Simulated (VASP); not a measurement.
Set up this calculation in VASP 6.6.1, as the native input.

```yaml
Task: relaxation of cell and atoms
Functional: PBEsol
Potentials_or_basis: VASP PAW PBE potentials, release 64 (Au)
Cutoff: 600 eV
k_mesh: 18 × 18 × 10
Occupations: gaussian, width 0.1 eV
Spin: no spin polarisation
Dipole_correction: no
Further_INCAR_settings: ALGO = Fast; EDIFF = 1e-06; IBRION = 2; EDIFFG = -0.005; NSW = 70; ISIF = 3
```

The structure of Au lies in POSCAR:

```
Au
1.0
    2.9169619562      0.0000000000      0.0000000000
   -1.4584809781      2.5261631559      0.0000000000
    0.0000000000      0.0000000000      4.8900307706
Au
2
Direct
    0.3333333333      0.6666666667      0.7500000000
    0.6666666667      0.3333333333      0.2500000000
```

This isn't the form of Au at room conditions, which is fcc.

One way to write it, as run:

INCAR

```
PREC     = Accurate       # precision mode
ENCUT    = 600            # plane-wave cutoff, eV
EDIFF    = 1E-6           # SCF threshold, eV
ISMEAR   = 0              # smearing method
SIGMA    = 0.1            # smearing width, eV
LREAL    = F              # projectors in reciprocal space
LASPH    = T              # aspherical terms in the spheres
NELM     = 80             # most SCF steps
ALGO     = Fast           # electronic algorithm
ISIF     = 3              # what is computed and relaxed
LWAVE    = F              # write WAVECAR
LCHARG   = F              # write CHGCAR
GGA      = PS             # functional
IBRION   = 2              # ionic algorithm
NSW      = 70             # ionic steps
EDIFFG   = -0.005         # ionic threshold
```

KPOINTS

```
regular mesh
0
Gamma
  18 18 10
```

Potentials or basis: VASP PAW PBE potentials, release 64 (Au).

The run is started by

```sh
$ cat potpaw_PBE.64/Au/POTCAR > POTCAR
$ mpirun -np 1 vasp_std > vasp.out
```

Results of the run:

The relaxed volume is 17.01 Å³/atom, the relaxed cell is a = 2.865 Å, b = 2.865 Å, c = 4.786 Å, α = 90.00°, β = 90.00°, γ = 120.00° and the space group after relaxing (to 0.1 Å) is P6_3/mmc (No. 194). The energy gained by relaxing is 27.6 meV/atom and the ionic steps are 13. The pressure after relaxing is 0.0 GPa. The band gap on the k mesh is zero (bands 11 and 12 overlap by 6.92 eV).

Caveat: the PAW data sets were made with another functional, which shifts forces and pressure a little; spin-orbit coupling is left out, which moves the levels of the heavy elements.

It took 8.3 min on 1 thread of AMD EPYC 7R13 Processor (Zen 3), on a shared host, peak memory 0.25 GiB.
